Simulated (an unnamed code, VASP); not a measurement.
## One calculation of Ga, two programs

The input INCAR:

```
PREC     = Accurate       # precision mode
ENCUT    = 600            # plane-wave cutoff, eV
EDIFF    = 1E-6           # SCF threshold, eV
ISMEAR   = -1             # smearing method
SIGMA    = 0.05           # smearing width, eV
LREAL    = False          # projectors in reciprocal space
LASPH    = True           # aspherical terms in the spheres
NELM     = 80             # most SCF steps
ALGO     = Normal         # electronic algorithm
ISIF     = 3              # what is computed and relaxed
LWAVE    = False          # write WAVECAR
LCHARG   = False          # write CHGCAR
GGA      = PE             # functional
IBRION   = 2              # ionic algorithm
NSW      = 45             # ionic steps
EDIFFG   = -0.005         # ionic threshold
```

Contents of KPOINTS:

```
regular mesh
0
Gamma
  17 17 17
```

Contents of POSCAR:

```
Ga
1.0
   -1.6874213961      1.6874213961      1.6874213961
    1.6874213961     -1.6874213961      1.6874213961
    1.6874213961      1.6874213961     -1.6874213961
Ga
1
Direct
    0.0000000000      0.0000000000      0.0000000000
```

Input for the unnamed code:

```yaml
crystal:
  lattice:
    - [-1.6874213961, 1.6874213961, 1.6874213961]
    - [1.6874213961, -1.6874213961, 1.6874213961]
    - [1.6874213961, 1.6874213961, -1.6874213961]
  atoms:
    - { symbol: Ga, position: [0.0, 0.0, 0.0] }
kpoints:
  mp_grid: { grid: [17, 17, 17] }
scf:
  occupations: { method: fermi_dirac, width: 0.05 }
hamiltonian:
  xc: pbe
  pseudopotentials: { kind: all_electron, lapw: { basis_error: 0.0005 } }
output:
  forces: true
  stress: true
  eigenvalues: true
  populations: true
relax:
  f_tol: 0.005
  max_steps: 25
  cell: {}
```

Alike in both runs: task relaxation of cell and atoms; functional PBE; k mesh 17 × 17 × 17; occupations fermi-dirac, width 0.05 eV; no spin polarisation.

|  | VASP | unnamed code |
| --- | --- | --- |
| version | VASP 6.6.1 | unnamed code |
| potentials or method | VASP PAW PBE potentials, release 64 (Ga_d), cutoff 600 eV | all-electron LAPW, scalar-relativistic |

|  | VASP | unnamed code | unnamed code less VASP |
| --- | --- | --- | --- |
| relaxed volume (Å³/atom) | 19.24 | 19.24 | +0.003 |
| relaxed length of the cell vector where the two differ most in proportion (Å) | 2.924 | 2.924 | +0.0002 |

The unnamed code ran all-electron here, and VASP with PAW potentials.

Cost of the runs:

- unnamed code: 24 s of wall time on 1 thread of an Arm Neoverse V1, started by `dft run input.yaml --threads 1 --pin off --max-ram 3072MiB --backend cpu --events-out ev --progress --plain --runs-dir out`.

Each run was timed once on a shared host, so it is rough. The unnamed code's time covers its whole relaxation, of 3 steps. The unnamed code was a development build. These times show the scale of the cost.
